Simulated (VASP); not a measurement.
Here is a VASP 6.6.1 calculation.

The input INCAR:

```
SYSTEM = InAs
PREC = Accurate
ENCUT = 400
EDIFF = 1E-6
ISMEAR = 0
SIGMA = 0.05
LREAL = .False.
LASPH = .True.
NELM = 120
ALGO = Normal
ISIF = 2
LWAVE = .False.
LCHARG = .True.
LDIPOL = .True.
IDIPOL = 3
DIPOL = 0.5 0.5 0.374
GGA = PE
IVDW = 12
LELF = .True.
LVHAR = .True.
LVACPOTAV = .True.
NBANDS = 26
GGA_COMPAT = .False.
NELMDL = -8
```

Contents of KPOINTS:

```
Automatic mesh
0
Gamma
  6 6 1
  0 0 0
```

Contents of POSCAR:

```
InAs
1.0
    4.3353547912      0.0000000000      0.0000000000
   -2.1676773956      3.7545273836      0.0000000000
    0.0000000000      0.0000000000     18.8390652132
In As
2 2
Direct
    0.3333333333      0.6666666667      0.2744049425
    0.8888888889      1.4444444444      0.5084681806
    0.6666666667      0.3333333333      0.2388653550
    1.2222222222      1.1111111111      0.4729285931
```

Potentials or basis: VASP PAW PBE potentials, release 64 (In_d, As).

Launch:

```bash
$ cat potpaw_PBE.64/In_d/POTCAR potpaw_PBE.64/As/POTCAR > POTCAR
$ mpirun -np 1 vasp_std > vasp.out
```

Question: Estimate the band gap on the k mesh.

Answer: 0.17 eV.

Question: What does it give for the dispersion energy per atom?

Answer: -0.184 eV.

Question: What does it give for the largest force?

Answer: 0.136 eV/Å.

Forces in eV/Å, atoms in the order of the input:
```
In  -0.010 -0.006  0.136
In  -0.002 -0.001 -0.015
As   0.034  0.020  0.005
As  -0.022 -0.012 -0.127
```

Caveat: the cell differs from its parent crystal (layers slid over each other); semilocal functionals underestimate gaps, and a narrow one can read as zero; spin-orbit coupling is left out, which moves the levels of the heavy elements.

Run time: the PBE+D3(BJ) single point behind this (4 atoms in its input) took 3.1 min of wall time on one MPI rank of Intel Xeon (Emerald Rapids). The host was shared, so the time is rough.
